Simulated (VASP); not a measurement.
# Co (P6_3/mmc) in VASP: single point with PBE

Aim: the single point of Co with PBE.

All numbers are computed with VASP 6.6.1; they aren't measurements. Logs are shortened: lines on timing, memory, paths and dates and some standing lists are left out, and cuts for length are marked.

### 1 The cell of the first run

Symmetry: P6_3/mmc, No. 194, hexagonal system. The conventional cell has a = 2.492 Å, b = 2.492 Å, c = 4.034 Å, α = 90.00°, β = 90.00°, γ = 120.00°. Within 3.3 Å of Co (site symmetry -6m2) lie 12 Co at 2.48 to 2.49 Å.

### 2 Single point, PBE, collinear spin, ferromagnetic start

POSCAR

```
Co
1.0
    2.4922744634      0.0000000000      0.0000000000
   -1.2461372317      2.1583729985      0.0000000000
    0.0000000000      0.0000000000      4.0336831186
Co
2
Direct
    0.3333333333      0.6666666667      0.2500000000
    0.6666666667      0.3333333333      0.7500000000
```

INCAR.step1

```
SYSTEM = Co
PREC = Accurate ; ENCUT = 520
EDIFF = 1E-7 ; ISMEAR = 0
SIGMA = 0.1 ; LREAL = .FALSE.
LASPH = .TRUE. ; NELM = 150
ALGO = Fast ; ISIF = 2
LWAVE = .FALSE. ; LCHARG = .TRUE.
ISPIN = 2 ; MAGMOM = 1.84 1.84
LMAXMIX = 4 ; GGA = PE
NBANDS = 20
```

KPOINTS.step1

```
Automatic mesh
0
G
  18 18 10
  0 0 0
```

INCAR.step2

```
SYSTEM = Co
PREC = Accurate ; ENCUT = 520
EDIFF = 1E-7 ; ISMEAR = -5
SIGMA = 0.1 ; LREAL = .FALSE.
LASPH = .TRUE. ; NELM = 150
ALGO = Fast ; ISIF = 2
LWAVE = .FALSE. ; LCHARG = .FALSE.
ISPIN = 2 ; MAGMOM = 1.84 1.84
LORBIT = 11 ; LMAXMIX = 4
GGA = PE ; NEDOS = 1001
ICHARG = 11
```

KPOINTS.step2

```
Automatic mesh
0
G
  27 27 15
  0 0 0
```

Potentials or basis: VASP PAW PBE potentials, release 64 (Co).

Command:

```sh
$ cat potpaw_PBE.64/Co/POTCAR > POTCAR
$ cp INCAR.step1 INCAR
$ cp KPOINTS.step1 KPOINTS
$ mpirun -np 1 vasp_std > vasp.out
$ cp INCAR.step2 INCAR
$ cp KPOINTS.step2 KPOINTS
$ mpirun -np 1 vasp_std > vasp.out
```

OUTCAR:

```text
SYSTEM = Co
   PREC = Accurate
   ENCUT = 520
   EDIFF = 1E-7
   ISMEAR = -5
   LREAL = .FALSE.
   LASPH = .TRUE.
   NELM = 150
   ISIF = 2
   ISPIN = 2
   LORBIT = 11
   GGA = PE
   ICHARG = 11

 ion  position               nearest neighbor table
   1  0.333  0.667  0.250-   2 2.48   2 2.48   2 2.48   2 2.48   2 2.48   2 2.48
   2  0.667  0.333  0.750-   1 2.48   1 2.48   1 2.48   1 2.48   1 2.48   1 2.48

  LATTYP: Found a hexagonal cell.
 ALAT       =     2.4922744634
 C/A-ratio  =     1.6184746816

  Lattice vectors:

 A1 = (   2.4922744634,   0.0000000000,   0.0000000000)
 A2 = (  -1.2461372317,   2.1583729985,   0.0000000000)
 A3 = (   0.0000000000,   0.0000000000,   4.0336831186)

Analysis of symmetry for initial positions (statically):
=====================================================================
 Subroutine PRICEL returns:
 Original cell was already a primitive cell.

 Routine SETGRP: Setting up the symmetry group for a
 hexagonal supercell.

 Subroutine GETGRP returns: Found 24 space group operations
 (whereof 12 operations were pure point group operations)
 out of a pool of 24 trial point group operations.

The static configuration has the point symmetry D_3d.
 The point group associated with its full space group is D_6h.

Analysis of symmetry for dynamics (positions and initial velocities):
=====================================================================
 Subroutine PRICEL returns:
 Original cell was already a primitive cell.

 Routine SETGRP: Setting up the symmetry group for a
 hexagonal supercell.

 Subroutine GETGRP returns: Found 24 space group operations
 (whereof 12 operations were pure point group operations)
 out of a pool of 24 trial point group operations.

The dynamic configuration has the point symmetry D_3d.
 The point group associated with its full space group is D_6h.

Analysis of structural, dynamic, and magnetic symmetry:
=====================================================================
 Subroutine PRICEL returns:
 Original cell was already a primitive cell.

 Routine SETGRP: Setting up the symmetry group for a
 hexagonal supercell.

 Subroutine GETGRP returns: Found 24 space group operations
 (whereof 12 operations were pure point group operations)
 out of a pool of 24 trial point group operations.

The overall configuration has the point symmetry D_3d.
 The point group associated with its full space group is D_6h.

 Subroutine INISYM returns: Found 24 space group operations
 (whereof 12 operations are pure point group operations),
 and found     1 'primitive' translations

----------------------------------------------------------------------------------------

                                     Primitive cell

  volume of cell :      21.6982

  direct lattice vectors                    reciprocal lattice vectors
     2.492274463  0.000000000  0.000000000     0.401239917  0.231655974  0.000000000
    -1.246137232  2.158372998  0.000000000     0.000000000  0.463311949  0.000000000
     0.000000000  0.000000000  4.033683119     0.000000000  0.000000000  0.247912384

  length of vectors
     2.492274463  2.492274463  4.033683119     0.463311949  0.463311949  0.247912384

  position of ions in fractional coordinates (direct lattice)
     0.333333333  0.666666667  0.250000000
     0.666666667  0.333333333  0.750000000

  ion indices of the primitive-cell ions
   primitive index   ion index
                 1           1
                 2           2

----------------------------------------------------------------------------------------

 KPOINTS: Automatic mesh

Automatic generation of k-mesh.
 Grid dimensions read from file:
 generate k-points for:   27   27   15

 Generating k-lattice:

  Cartesian coordinates                     Fractional coordinates (reciprocal lattice)
     0.014860738  0.008579851  0.000000000     0.037037037  0.000000000  0.000000000
     0.000000000  0.017159702  0.000000000     0.000000000  0.037037037  0.000000000
     0.000000000  0.000000000  0.016527492     0.000000000  0.000000000  0.066666667

  Length of vectors
     0.017159702  0.017159702  0.016527492

  Shift w.r.t. Gamma in fractional coordinates (k-lattice)
     0.000000000  0.000000000  0.000000000

 TETIRR: Found  10722 inequivalent tetrahedra from    65610

 Subroutine IBZKPT returns following result:
 ===========================================

 Found    600 irreducible k-points:

 Following reciprocal coordinates:
            Coordinates               Weight
  0.000000  0.000000  0.000000      1.000000
  0.037037  0.000000  0.000000      6.000000
  0.074074  0.000000  0.000000      6.000000
  0.111111  0.000000  0.000000      6.000000
  0.148148  0.000000  0.000000      6.000000
  0.185185  0.000000  0.000000      6.000000
[... 16 lines left out ...]
  0.333333  0.037037  0.000000     12.000000
  0.370370  0.037037  0.000000     12.000000
 [... further k-points ...]
   k-points           NKPTS =    600   k-points in BZ     NKDIM =    600   number of bands    NBANDS=     15
   number of dos      NEDOS =   1001   number of ions     NIONS =      2
   total plane-waves  NPLWV =  12000
   dimension x,y,z NGX =    20 NGY =   20 NGZ =   30
   dimension x,y,z NGXF=    40 NGYF=   40 NGZF=   60
   ions per type =               2
   NGX,Y,Z   is equivalent  to a cutoff of  13.34, 13.34, 12.36 a.u.
   NGXF,Y,Z  is equivalent  to a cutoff of  26.68, 26.68, 24.73 a.u.
 SYSTEM =  Co
   PREC   = accura    normal or accurate (medium, high low for compatibility)
   ISTART =      0    job   : 0-new  1-cont  2-samecut
   ICHARG =     11    charge: 1-file 2-atom 10-const
   ISPIN  =      2    spin polarized calculation?
   LNONCOLLINEAR =      F non collinear calculations
   LSORBIT =      F    spin-orbit coupling
   LASPH  =      T    aspherical Exc in radial PAW
   ENCUT  =  520.0 eV  38.22 Ry    6.18 a.u.   4.63  4.63  7.50*2*pi/ulx,y,z
   NELM   =    150;   NELMIN=  2; NELMDL=  0     # of ELM steps
   EDIFF  = 0.1E-06   stopping-criterion for ELM
   LREAL  =      F    real-space projection
   EDIFFG = 0.1E-05   stopping-criterion for IOM
   NSW    =      0    number of steps for IOM
   IBRION =     -1    ionic relax: 0-MD 1-quasi-New 2-CG
   NFREE  =      0    steps in history (QN), initial steepest desc. (CG)
   ISIF   =      2    stress and relaxation
   ISYM   =      2    0-nonsym 1-usesym 2-fastsym
   POTIM  = 0.5000    time-step for ionic-motion
   TEBEG  =    0.0;   TEEND  =   0.0 temperature during run
   PSTRESS=    0.0 pullay stress
   NELECT =      18.0000    total number of electrons
   NUPDOWN=      -1.0000    fix difference up-down
   EMIN   =  10.00;   EMAX   =-10.00  energy-range for DOS
   EFERMI =   0.00;   METHOD = LEGACY
   ISMEAR =    -5;   SIGMA  =   0.10  broadening in eV -4-tet -1-fermi 0-gaus
   EFERMI_NEDOS =   21; number of points for ismear=-14 and -15
   IALGO  =     68    algorithm
   IMIX   =      4    mixing-type and parameters
     AMIX     =   0.40;   BMIX     =  1.00
     AMIX_MAG =   1.60;   BMIX_MAG =  1.00
  volume/ion in A,a.u.               =      10.85        73.21
  Fermi-wavevector in a.u.,A,eV,Ry     =   1.538241  2.906853 32.193892  2.366184
  Thomas-Fermi vector in A             =   2.644637
   LORBIT       =     11    0 simple, 1 ext, 2 COOP (PROOUT), +10 PAW based schemes
   GGA     = PE    functional components
   LHFCALC =     F    Hartree Fock is set to
   AEXX    =    0.0000 exact exchange contribution
   IVDW    =     0    specifies the selected vdW correction
   LEPSILON=     F    determine dielectric tensor
   LRPA    =     F    only Hartree local field effects (RPA)
 spin polarized calculation
 RMM-DIIS sequential band-by-band and
 Fermi weights with tetrahedron method with Bloechl corrections
  energy-cutoff  :      520.00
  volume of cell :       21.70
 maximum number of plane-waves:       597
 NGX is ok and might be reduce to    20

 number of electron      17.9999997 magnetization       3.1882778

 Free energy of the ion-electron system (eV)
  ---------------------------------------------------
  ext. energy  EPLUGINS =         0.00000000
  ---------------------------------------------------
  free energy    TOTEN  =       -14.07081943 eV

  energy without entropy =      -14.07081943  energy(sigma->0) =      -14.07081943

 E-fermi :  10.2537     XC(G=0): -13.4040

 val. band max:       10.2852848463   @ k =   0.4815   0.0000   0.4667
 cond. band min:      10.1790516240   @ k =   0.0000   0.0000   0.0000
 fundamental gap:     -0.1062332223
 Fermi energy:        10.2537001578

 spin component 1

 k-point     1 :       0.0000    0.0000    0.0000
  band No.  band energies     occupation
      1       1.3530      1.00000
      2       5.1339      1.00000
      3       7.6491      1.00000
      4       7.6727      1.00000
      5       7.6727      1.00000
      6       7.9832      1.00000
      7       7.9832      1.00000
      8       8.3294      1.00000
      9       8.3294      1.00000
     10       9.4253      1.00000
     11       9.4253      1.00000
     12      10.1791      0.45691
     13      16.6039      0.00000
     14      32.2486      0.00000
     15      34.8307      0.00000
[... 397 lines left out ...]
 k-point    24 :       0.3704    0.0370    0.0000
  band No.  band energies     occupation
      1       5.1183      1.00000
      2       5.7405      1.00000
      3       5.9933      1.00000
      4       7.3233      1.00000
      5       7.5748      1.00000
      6       7.8281      1.00000
      7       7.9451      1.00000
      8       9.3408      1.00000
      9       9.4069      1.00000
     10       9.6285      1.00000
     11      10.0343      0.93006
     12      16.1583      0.00000
     13      17.9938      0.00000
     14      19.6444      0.00000
     15      25.3469      0.00000

 [... further k-points ...]

 spin component 2

 k-point     1 :       0.0000    0.0000    0.0000
  band No.  band energies     occupation
      1       1.3388      1.00000
      2       6.0623      1.00000
      3       9.2642      1.00000
      4       9.2953      1.00000
      5       9.2953      1.00000
      6       9.6592      1.00000
      7       9.6592      1.00000
      8      10.0884      1.00000
      9      10.0884      1.00000
     10      10.1054      1.00000
     11      11.3010      0.00000
     12      11.3010      0.00000
     13      17.6029      0.00000
     14      31.9538      0.00000
     15      35.1878      0.00000
[... 397 lines left out ...]
 k-point    24 :       0.3704    0.0370    0.0000
  band No.  band energies     occupation
      1       5.5571      1.00000
      2       6.9763      1.00000
      3       7.1877      1.00000
      4       8.2526      1.00000
      5       9.2009      1.00000
      6       9.3451      1.00000
      7       9.4796      1.00000
      8      11.1703      0.00000
      9      11.2136      0.00000
     10      11.5373      0.00000
     11      11.6192      0.00000
     12      16.8232      0.00000
     13      18.5657      0.00000
     14      20.1907      0.00000
     15      25.5749      0.00000

 [... further k-points ...]

------------------------ aborting loop because EDIFF is reached ----------------------------------------

  FORCE on cell =-STRESS in cart. coord.  units (eV):
  Direction    XX          YY          ZZ          XY          YZ          ZX
  --------------------------------------------------------------------------------------
  -------------------------------------------------------------------------------------
  Total       -0.1027689     -0.1027689     -0.1473344      0.0000000      0.0000000      0.0000000
  in kB       -7.5883643     -7.5883643    -10.8790427      0.0000000      0.0000000      0.0000000
  external PRESSURE =      -8.6852571 kB  Pullay stress =       0.0000000 kB

 VOLUME and BASIS-vectors are now :
 -----------------------------------------------------------------------------
  energy-cutoff  :      520.00
  volume of cell :       21.70
      direct lattice vectors                 reciprocal lattice vectors
     2.492274463  0.000000000  0.000000000     0.401239917  0.231655974  0.000000000
    -1.246137232  2.158372998  0.000000000     0.000000000  0.463311949  0.000000000
     0.000000000  0.000000000  4.033683119     0.000000000  0.000000000  0.247912384

 POSITION                                       TOTAL-FORCE (eV/Angst)
 -----------------------------------------------------------------------------------
     -0.00000      1.43892      1.00842         0.000000      0.000000      0.000000
      1.24614      0.71946      3.02526        -0.000000     -0.000000      0.000000
 -----------------------------------------------------------------------------------
    total drift:                                0.000000     -0.000000     -0.000000

  FREE ENERGIE OF THE ION-ELECTRON SYSTEM (eV)
  ---------------------------------------------------
  free  energy   TOTEN  =       -14.0708194250 eV

  energy  without entropy=      -14.0708194250  energy(sigma->0) =      -14.07081943

 total charge

# of ion       s       p       d       tot
------------------------------------------
    1        0.488   0.521   7.264   8.273
    2        0.488   0.521   7.264   8.273
--------------------------------------------------
tot          0.976   1.042  14.528  16.546

 magnetization (x)

# of ion       s       p       d       tot
------------------------------------------
    1       -0.015  -0.056   1.689   1.618
    2       -0.015  -0.056   1.689   1.618
--------------------------------------------------
tot         -0.031  -0.112   3.377   3.235
```

Wall time 8.2 min (1 thread of Intel Xeon Platinum 8375C at 2.90GHz (Ice Lake), shared host); peak memory 0.41 GiB.

What came out:

```yaml
Net_moment: 3.19 μB per cell
Site_moments: Co +1.62 μB
Valence_electrons_inside_the_program's_atomic_spheres: Co 8.27
```
